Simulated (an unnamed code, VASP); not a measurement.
**Two plane-wave programs on Tl**

```
Tl
1.0
    -3.15571    3.15571    1.67345
     3.15571   -3.15571    1.67345
     3.15571    3.15571   -1.67345
Tl
2
Direct
  0.75000 0.25000 0.50000
  0.00000 0.00000 0.00000
```

Alike in both runs: functional PBE; k mesh 14 × 14 × 14; occupations gaussian, width 0.1 eV; no spin polarisation.

The unnamed code relaxed the structure, and its values are those at the end. VASP's run is a single point on that final structure, the one shown.

|  | VASP | unnamed code |
| --- | --- | --- |
| version | VASP 6.6.1 | unnamed code |
| potentials or method | VASP PAW PBE potentials, release 64 (Tl_d) | scalar-relativistic, plane waves, PAW |
| plane-wave cutoff (eV) | 520 | 420 |
| valence electrons in the cell | 26 | 26 |

The unnamed code gave:

* gap on the k mesh at the Fermi level (eV): none
* pressure (GPa): 0.0

Q: Which values does VASP return?

A: gap on the k mesh at the Fermi level (eV): none; pressure (GPa): -0.1.

A gap of «none» marks a metal or a gap that the smearing closes.

Neither program's run includes spin-orbit coupling.

Run times:

|  | unnamed code | VASP |
| --- | --- | --- |
| wall time | 33 s | not given |
| run on | 1 thread | 1 core |
| processor | Intel Xeon 6975P-C (Granite Rapids) | AMD EPYC 7R43 (Zen 3) |
| launch command | `dft run input.yaml --threads 1 --pin off --max-ram 2560MiB --backend cpu --events-out ev --progress --plain --runs-dir out` | `mpirun -np 1 vasp_std > vasp.out` |

Each run was timed once on a host shared with other jobs, which can slow it. The unnamed code's time covers its whole relaxation, of 5 steps. The unnamed code was a development build. These times show the scale of the cost.
